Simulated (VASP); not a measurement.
Mn2AlCu3, 6 atoms in the cell. The structure is hexagonal, space group P6/mmm (No. 191). Conventional cell: a = 4.736 Å, b = 4.736 Å, c = 7.556 Å, α = 90.00°, β = 90.00°, γ = 120.00°. Within 3.3 Å of Mn (site symmetry 6mm) lie 1 Mn at 2.48 Å and 1 Al at 2.54 Å and 6 Cu at 2.67 Å. Al (site symmetry 6/mmm) has 2 Mn at 2.54 Å within 3.3 Å. Within 3.1 Å of Cu (site symmetry mmm) lie 4 Cu at 2.37 Å and 4 Mn at 2.67 Å. The cell was generated, and may not be a known phase.

| Quantity | Value |
| --- | --- |
| Program | VASP 6.6.1 |
| Task | relaxation of cell and atoms |
| Functional | PBE |
| Potentials or basis | VASP PAW PBE potentials, release 64 (Mn_pv, Al, Cu) |
| Cutoff | 600 eV |
| k mesh | 12 × 12 × 6 |
| Occupations | gaussian, width 0.1 eV |
| Spin | collinear spin, ferromagnetic start |
| Starting moments | [3.98, 3.98, 0.0, 0.0, 0.0, 0.0] μB |
| Dipole correction | no |
| Further INCAR settings | ALGO = Normal; EDIFF = 1e-06; IBRION = 2; EDIFFG = -0.01; NSW = 100; ISIF = 3 |

Potentials or basis: VASP PAW PBE potentials, release 64 (Mn_pv, Al, Cu).

Command:

```bash
$ cat potpaw_PBE.64/Mn_pv/POTCAR potpaw_PBE.64/Al/POTCAR potpaw_PBE.64/Cu/POTCAR > POTCAR
$ mpirun -np 4 vasp_std > vasp.out
```

Hardware: 4 MPI ranks on Intel(R) Xeon(R) 6975P-C (Granite Rapids), on a shared host.

Estimate the wall time of this run.

Run time: 13 min on 4 MPI ranks on Intel(R) Xeon(R) 6975P-C (Granite Rapids), with other jobs on the host, peak memory 0.98 GiB a rank. Counts: scf iterations 23, k points 76, ion steps 2.
